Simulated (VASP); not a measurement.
# InP (pbe) (Imm2) in VASP: relaxation of the atoms with PBE

Aim: the relaxation of the atoms of InP (pbe) with PBE.

Program: VASP 6.6.1. These are calculated values, not measurements. Logs are shortened: lines on timing, memory, paths and dates and some standing lists are left out, and cuts for length are marked.

### Step 1. The cell of the first run

It takes space group Imm2 (No. 44, orthorhombic). Conventional cell: a = 4.188 Å, b = 4.256 Å, c = 6.019 Å, α = 90.00°, β = 90.00°, γ = 90.00°. Within 3.4 Å of In (site symmetry mm2) lie 4 P at 2.58 to 2.61 Å. Within 3.4 Å of P (site symmetry mm2) lie 4 In at 2.58 to 2.61 Å.

### Step 2. Relaxation of the atoms, PBE (strained cell)

Contents of INCAR:

```
SYSTEM = InP
  ALGO = Normal
  EDIFF = 1E-7
  EDIFFG = -0.002
  ENCUT = 450
  GGA = PE
  GGA_COMPAT = .False.
  IBRION = 2
  ISIF = 2
  ISMEAR = 0
  LASPH = .True.
  LCHARG = .False.
  LREAL = .False.
  LWAVE = .False.
  NELM = 120
  NELMIN = 4
  NSW = 60
  PREC = Accurate
  SIGMA = 0.02
```

Contents of KPOINTS:

```
k-points
0
Gamma
  10 10 10
  0 0 0
```

Contents of POSCAR:

```
InP
1.0
   -0.0238364230      2.9855119825      3.0093484055
    2.9855119825     -0.0238364230      3.0093484055
    2.9616755594      2.9616755594      0.0000000000
In P
1 1
Direct
    0.0000000000      0.0000000000      0.0000000000
    0.2500000000      0.2500000000      0.2500000000
```

Potentials or basis: VASP PAW PBE potentials, release 64 (In_d, P).

Command:

```console
$ cat potpaw_PBE.64/In_d/POTCAR potpaw_PBE.64/P/POTCAR > POTCAR
$ mpirun -np 1 vasp_std > vasp.out
```

OUTCAR:

```text
SYSTEM = InP
   EDIFF = 1E-7
   EDIFFG = -0.002
   ENCUT = 450
   GGA = PE
   IBRION = 2
   ISIF = 2
   ISMEAR = 0
   LASPH = .True.
   LREAL = .False.
   NELM = 120
   NELMIN = 4
   NSW = 60
   PREC = Accurate

 ion  position               nearest neighbor table
   1  0.000  0.000  0.000-   2 2.58   2 2.58   2 2.61   2 2.61
   2  0.250  0.250  0.250-   1 2.58   1 2.58   1 2.61   1 2.61

  LATTYP: Found a body centered orthorhombic cell.
 ALAT       =     4.1884417435
 B/A-ratio  =     1.0160965795
 C/A-ratio  =     1.4369775634

  Lattice vectors:

 A1 = (   0.0238364230,  -2.9855119825,  -3.0093484055)
 A2 = (  -0.0238364231,   2.9855119824,  -3.0093484055)
 A3 = (   2.9855119825,  -0.0238364230,   3.0093484055)

Analysis of symmetry for initial positions (statically):
=====================================================================
 Subroutine PRICEL returns:
 Original cell was already a primitive cell.

 Routine SETGRP: Setting up the symmetry group for a
 body centered orthorhombic supercell.

 Subroutine GETGRP returns: Found  4 space group operations
 (whereof  4 operations were pure point group operations)
 out of a pool of  8 trial point group operations.

The static configuration has the point symmetry C_2v.

Analysis of symmetry for dynamics (positions and initial velocities):
=====================================================================
 Subroutine PRICEL returns:
 Original cell was already a primitive cell.

 Routine SETGRP: Setting up the symmetry group for a
 body centered orthorhombic supercell.

 Subroutine GETGRP returns: Found  4 space group operations
 (whereof  4 operations were pure point group operations)
 out of a pool of  8 trial point group operations.

The dynamic configuration has the point symmetry C_2v.

 Subroutine INISYM returns: Found  4 space group operations
 (whereof  4 operations are pure point group operations),
 and found     1 'primitive' translations

----------------------------------------------------------------------------------------

                                     Primitive cell

  volume of cell :      53.6429

  direct lattice vectors                    reciprocal lattice vectors
    -0.023836423  2.985511982  3.009348405    -0.166148924  0.166148924  0.166148924
     2.985511982 -0.023836423  3.009348405     0.166148924 -0.166148924  0.166148924
     2.961675559  2.961675559  0.000000000     0.168823354  0.168823354 -0.166148924

  length of vectors
     4.239106958  4.239106958  4.188441743     0.287778378  0.287778378  0.290874740

  position of ions in fractional coordinates (direct lattice)
     0.000000000  0.000000000  0.000000000
     0.250000000  0.250000000  0.250000000

  ion indices of the primitive-cell ions
   primitive index   ion index
                 1           1
                 2           2

----------------------------------------------------------------------------------------

 KPOINTS: k-points

Automatic generation of k-mesh.
 Grid dimensions read from file:
 generate k-points for:   10   10   10

 Generating k-lattice:

  Cartesian coordinates                     Fractional coordinates (reciprocal lattice)
    -0.016614892  0.016614892  0.016614892     0.100000000  0.000000000  0.000000000
     0.016614892 -0.016614892  0.016614892     0.000000000  0.100000000  0.000000000
     0.016882335  0.016882335 -0.016614892     0.000000000  0.000000000  0.100000000

  Length of vectors
     0.028777838  0.028777838  0.029087474

  Shift w.r.t. Gamma in fractional coordinates (k-lattice)
     0.000000000  0.000000000  0.000000000

 Subroutine IBZKPT returns following result:
 ===========================================

 Found    171 irreducible k-points:

 Following reciprocal coordinates:
            Coordinates               Weight
  0.000000  0.000000  0.000000      1.000000
  0.100000 -0.000000  0.000000      4.000000
  0.200000 -0.000000  0.000000      4.000000
  0.300000 -0.000000  0.000000      4.000000
  0.400000 -0.000000  0.000000      4.000000
  0.500000 -0.000000  0.000000      2.000000
[... 16 lines left out ...]
  0.300000  0.300000  0.000000      2.000000
  0.400000  0.300000  0.000000      4.000000
 [... further k-points ...]
   k-points           NKPTS =    171   k-points in BZ     NKDIM =    171   number of bands    NBANDS=     13
   number of dos      NEDOS =    301   number of ions     NIONS =      2
   total plane-waves  NPLWV =  27000
   dimension x,y,z NGX =    30 NGY =   30 NGZ =   30
   dimension x,y,z NGXF=    60 NGYF=   60 NGZF=   60
   ions per type =               1   1
   NGX,Y,Z   is equivalent  to a cutoff of  11.77, 11.77, 11.91 a.u.
   NGXF,Y,Z  is equivalent  to a cutoff of  23.53, 23.53, 23.81 a.u.
 SYSTEM =  InP
   PREC   = accura    normal or accurate (medium, high low for compatibility)
   ISTART =      0    job   : 0-new  1-cont  2-samecut
   ICHARG =      2    charge: 1-file 2-atom 10-const
   ISPIN  =      1    spin polarized calculation?
   LNONCOLLINEAR =      F non collinear calculations
   LSORBIT =      F    spin-orbit coupling
   LASPH  =      T    aspherical Exc in radial PAW
   ENCUT  =  450.0 eV  33.07 Ry    5.75 a.u.   7.33  7.33  7.24*2*pi/ulx,y,z
   NELM   =    120;   NELMIN=  4; NELMDL= -5     # of ELM steps
   EDIFF  = 0.1E-06   stopping-criterion for ELM
   LREAL  =      F    real-space projection
   EDIFFG = -.2E-02   stopping-criterion for IOM
   NSW    =     60    number of steps for IOM
   IBRION =      2    ionic relax: 0-MD 1-quasi-New 2-CG
   NFREE  =      1    steps in history (QN), initial steepest desc. (CG)
   ISIF   =      2    stress and relaxation
   ISYM   =      2    0-nonsym 1-usesym 2-fastsym
   POTIM  = 0.5000    time-step for ionic-motion
   TEBEG  =    0.0;   TEEND  =   0.0 temperature during run
   PSTRESS=    0.0 pullay stress
   NELECT =      18.0000    total number of electrons
   NUPDOWN=      -1.0000    fix difference up-down
   EMIN   =  10.00;   EMAX   =-10.00  energy-range for DOS
   EFERMI =   0.00;   METHOD = LEGACY
   ISMEAR =     0;   SIGMA  =   0.02  broadening in eV -4-tet -1-fermi 0-gaus
   EFERMI_NEDOS =   21; number of points for ismear=-14 and -15
   IALGO  =     38    algorithm
   IMIX   =      4    mixing-type and parameters
     AMIX     =   0.40;   BMIX     =  1.00
     AMIX_MAG =   1.60;   BMIX_MAG =  1.00
  volume/ion in A,a.u.               =      26.82       181.00
  Fermi-wavevector in a.u.,A,eV,Ry     =   1.137614  2.149778 17.608187  1.294165
  Thomas-Fermi vector in A             =   2.274319
   LORBIT       =      0    0 simple, 1 ext, 2 COOP (PROOUT), +10 PAW based schemes
   GGA     = PE    functional components
   LHFCALC =     F    Hartree Fock is set to
   AEXX    =    0.0000 exact exchange contribution
   IVDW    =     0    specifies the selected vdW correction
   LEPSILON=     F    determine dielectric tensor
   LRPA    =     F    only Hartree local field effects (RPA)
 conjugate gradient relaxation of ions
 non-spin polarized calculation
 Gauss-broadening in eV      SIGMA  =   0.02
  energy-cutoff  :      450.00
  volume of cell :       53.64
 maximum number of plane-waves:      1195
 NGX is ok and might be reduce to    30
   NGX = 15   NGY = 15   NGZ = 15

--------------------------------------- Ionic step        1  -------------------------------------------

 number of electron      17.9999991 magnetization

 Free energy of the ion-electron system (eV)
  ---------------------------------------------------
  ext. energy  EPLUGINS =         0.00000000
  ---------------------------------------------------
  free energy    TOTEN  =        -8.40376443 eV

  energy without entropy =       -8.40376443  energy(sigma->0) =       -8.40376443

------------------------ aborting loop because EDIFF is reached ----------------------------------------

  FORCE on cell =-STRESS in cart. coord.  units (eV):
  Direction    XX          YY          ZZ          XY          YZ          ZX
  --------------------------------------------------------------------------------------
  -------------------------------------------------------------------------------------
  Total       -0.2237173     -0.2237173     -0.3376128      0.3109114     -0.0000000     -0.0000000
  in kB       -6.6818657     -6.6818657    -10.0836331      9.2861322     -0.0000000     -0.0000000
  external PRESSURE =      -7.8157882 kB  Pullay stress =       0.0000000 kB
[... 57 lines left out ...]
  energy  without entropy=       -8.4044084477  energy(sigma->0) =       -8.40440845

--------------------------------------- Ionic step        3  -------------------------------------------

 number of electron      17.9999992 magnetization

 Free energy of the ion-electron system (eV)
  ---------------------------------------------------
  ext. energy  EPLUGINS =         0.00000000
  ---------------------------------------------------
  free energy    TOTEN  =        -8.40448697 eV

  energy without entropy =       -8.40448697  energy(sigma->0) =       -8.40448697

 E-fermi :   4.6525     XC(G=0):  -9.0038

 val. band max:        4.5753264682   @ k =   0.0000   0.0000   0.0000
 cond. band min:       4.8782882053   @ k =   0.0000   0.0000   0.0000
 fundamental gap:      0.3029617371
 Fermi energy:         4.6525132009

 k-point     1 :       0.0000    0.0000    0.0000
  band No.  band energies     occupation
      1      -9.5598      2.00000
      2      -9.5570      2.00000
      3      -9.5555      2.00000
      4      -9.4355      2.00000
      5      -9.4342      2.00000
      6      -6.5834      2.00000
      7       4.4833      2.00000
      8       4.4892      2.00000
      9       4.5753      2.00000
     10       4.8783      0.00000
     11       8.5187      0.00000
     12       8.6177      0.00000
     13       8.6829      0.00000
[... 353 lines left out ...]
 k-point    24 :       0.4000    0.3000    0.0000
  band No.  band energies     occupation
      1      -9.6760      2.00000
      2      -9.4952      2.00000
      3      -9.4936      2.00000
      4      -9.4599      2.00000
      5      -9.4149      2.00000
      6      -5.1000      2.00000
      7      -0.0939      2.00000
      8       2.4890      2.00000
      9       2.8690      2.00000
     10       6.9095      0.00000
     11       7.4432      0.00000
     12      11.1663      0.00000
     13      11.8427      0.00000

 [... further k-points ...]
[... 5 lines left out ...]
  --------------------------------------------------------------------------------------
  -------------------------------------------------------------------------------------
  Total       -0.2297831     -0.2297831     -0.3439137      0.2204710     -0.0000000     -0.0000000
  in kB       -6.8630364     -6.8630364    -10.2718248      6.5849062     -0.0000000     -0.0000000
  external PRESSURE =      -7.9992992 kB  Pullay stress =       0.0000000 kB
[... 17 lines left out ...]
  FREE ENERGIE OF THE ION-ELECTRON SYSTEM (eV)
  ---------------------------------------------------
  free  energy   TOTEN  =        -8.4044869722 eV

  energy  without entropy=       -8.4044869722  energy(sigma->0) =       -8.40448697

 reached required accuracy - stopping structural energy minimisation
```

It took 2.4 min on 1 thread of Intel Xeon 6975P-C, shared host; peak memory 0.25 GiB.

What came out:

| Property | Result |
| --- | --- |
| Free energy | -8.4045 eV |
| Energy gained by relaxing | 0.4 meV/atom |
| Ionic steps | 3 |
| Pressure after relaxing | -0.8 GPa |
| Band gap on the k mesh | 0.30 eV, direct |

Step by step:
```tsv
step	energy change (eV)	largest force (eV/Å)	pressure (GPa)
1	0.0000	0.1002	-0.78
2	-0.0006	0.0328	-0.79
3	-0.0007	0.0003	-0.80
```

Final structure:
```
In P
1.0
    -0.02384    2.98551    3.00935
     2.98551   -0.02384    3.00935
     2.96168    2.96168    0.00000
In P
1 1
Cartesian
  2.9617 2.9617 6.0115
  1.4808 1.4808 1.5119
```

Levels at points of the mesh, in eV from the valence-band top:
```csv
k point,band 7,band 8,band 9,band 10,band 11,band 12
"(0.00, 0.00, 0.00)",-0.09,-0.09,0.00,0.30,3.94,4.04
"(0.50, 0.00, 0.00)",-5.48,-0.96,-0.86,1.35,4.74,4.82
"(0.50, 0.50, 0.00)",-5.57,-2.22,-2.07,1.80,2.28,8.72
"(0.00, 0.00, 0.50)",-5.45,-0.97,-0.97,1.22,4.69,4.71
"(0.50, 0.00, 0.50)",-5.53,-2.19,-2.18,1.80,2.18,8.74
```

Caveat: the cell differs from its parent crystal (strained cell); spin-orbit coupling is left out, which moves the levels of the heavy elements.
